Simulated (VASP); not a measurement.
Write the native input for VASP 6.6.1 that does the following.

```yaml
Task: single point
Functional: PBE
Potentials_or_basis: VASP PAW PBE potentials, release 64 (Mg, S)
Cutoff: 600 eV
k_mesh: 8 × 8 × 8
Occupations: gaussian, width 0.05 eV
Spin: no spin polarisation
Dipole_correction: no
Further_INCAR_settings: ALGO = Normal; EDIFF = 1e-06; NBANDS = 11
```

The structure of MgS lies in POSCAR:

```
MgS
1.0
    0.0000000000      2.5236005000      2.6406747500
    2.5236005000      0.0000000000      2.6406747500
    2.5236005000      2.5236005000      0.0000000000
Mg S
1 1
Direct
    0.0000000000      0.0000000000      0.0000000000
    0.5000000000      0.5000000000      0.5000000000
```

This cell differs from its parent crystal: strain -0.030 along x and y, +0.015 along z.

The input as run:

INCAR

```
PREC     = Accurate       # precision mode
ENCUT    = 600            # plane-wave cutoff, eV
EDIFF    = 1E-6           # SCF threshold, eV
ISMEAR   = 0              # smearing method
SIGMA    = 0.05           # smearing width, eV
LREAL    = F              # projectors in reciprocal space
LASPH    = T              # aspherical terms in the spheres
NELM     = 120            # most SCF steps
ALGO     = Normal         # electronic algorithm
ISIF     = 2              # what is computed and relaxed
LWAVE    = F              # write WAVECAR
LCHARG   = F              # write CHGCAR
GGA      = PE             # functional
NBANDS   = 11             # bands
GGA_COMPAT= F
```

KPOINTS

```
regular mesh
0
Gamma
  8 8 8
```

Potentials or basis: VASP PAW PBE potentials, release 64 (Mg, S).

Command:

```bash
$ cat potpaw_PBE.64/Mg/POTCAR potpaw_PBE.64/S/POTCAR > POTCAR
$ mpirun -np 1 vasp_std > vasp.out
```

It gave:

| Property | Result |
| --- | --- |
| Pressure | 5.2 GPa |
| Band gap on the k mesh | 2.69 eV (least direct gap 3.97 eV) |

Caveat: the cell differs from its parent crystal (strain -0.030 along x and y, +0.015 along z); the stress differs along the axes, from 1 to 7 GPa.

Wall time 20 s on 1 thread of Intel(R) Xeon(R) Platinum 8375C CPU @ 2.90GHz (Ice Lake) (shared host), peak memory 0.18 GiB.
